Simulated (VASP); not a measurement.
A run of VASP 6.6.1 is set up as follows.

The input POSCAR:

```
CaO
1.0
    0.0000000000      2.3208250000      2.3208250000
    2.3208250000      0.0000000000      2.3208250000
    2.3208250000      2.3208250000      0.0000000000
Ca O
1 1
Direct
    0.0000000000      0.0000000000      0.0000000000
    0.5250000000      0.5000000000      0.4850000000
```

File INCAR.step1:

```
SYSTEM = CaO
  ALGO = Normal
  EDIFF = 1E-5
  ENCUT = 520
  GGA = PE
  GGA_COMPAT = .FALSE.
  ISIF = 2
  ISMEAR = 0
  LASPH = .TRUE.
  LCHARG = .FALSE.
  LREAL = .FALSE.
  LWAVE = .TRUE.
  NBANDS = 15
  NELM = 120
  PREC = Accurate
  SIGMA = 0.01
```

INCAR.step2

```
SYSTEM = CaO
  AEXX = 1.0
  AGGAC = 0.0
  ALDAC = 0.0
  ALGO = Normal
  EDIFF = 1E-6
  ENCUT = 520
  GGA = PE
  GGA_COMPAT = .FALSE.
  ISIF = 2
  ISMEAR = 0
  ISTART = 1
  LASPH = .TRUE.
  LCHARG = .FALSE.
  LHFCALC = .TRUE.
  LREAL = .FALSE.
  LWAVE = .FALSE.
  NBANDS = 15
  NELM = 120
  PREC = Accurate
  PRECFOCK = Normal
  SIGMA = 0.01
```

Contents of KPOINTS:

```
k-points
0
G
  3 3 3
  0 0 0
```

Potentials or basis: VASP PAW PBE potentials, release 64 (Ca_sv, O).

The run is started by

```console
$ cat potpaw_PBE.64/Ca_sv/POTCAR potpaw_PBE.64/O/POTCAR > POTCAR
$ cp INCAR.step1 INCAR
$ mpirun -np 1 vasp_std > vasp.out
$ cp INCAR.step2 INCAR
$ mpirun -np 1 vasp_std > vasp.out
```

Q: What does it give for the pressure?

A: 21.6 GPa.

Q: Predict the band gap on the k mesh.

A: 15.01 eV (least direct gap 15.42 eV).

Q: Predict the largest force.

A: 0.490 eV/Å.

Stress tensor (GPa, compression positive):
```
21.43  0.06  0.16
 0.06 21.23 -0.10
 0.16 -0.10 22.07
```

Caveat: the k points lie up to 0.78 Å⁻¹ apart; the PAW data sets were made with another functional, which shifts forces and pressure a little. A k mesh can miss the band edges.

The HF single point behind this (2 atoms in its input) took 2.6 min of wall time on one MPI rank of Intel Xeon Platinum 8559C (Emerald Rapids). The host was shared with other jobs.
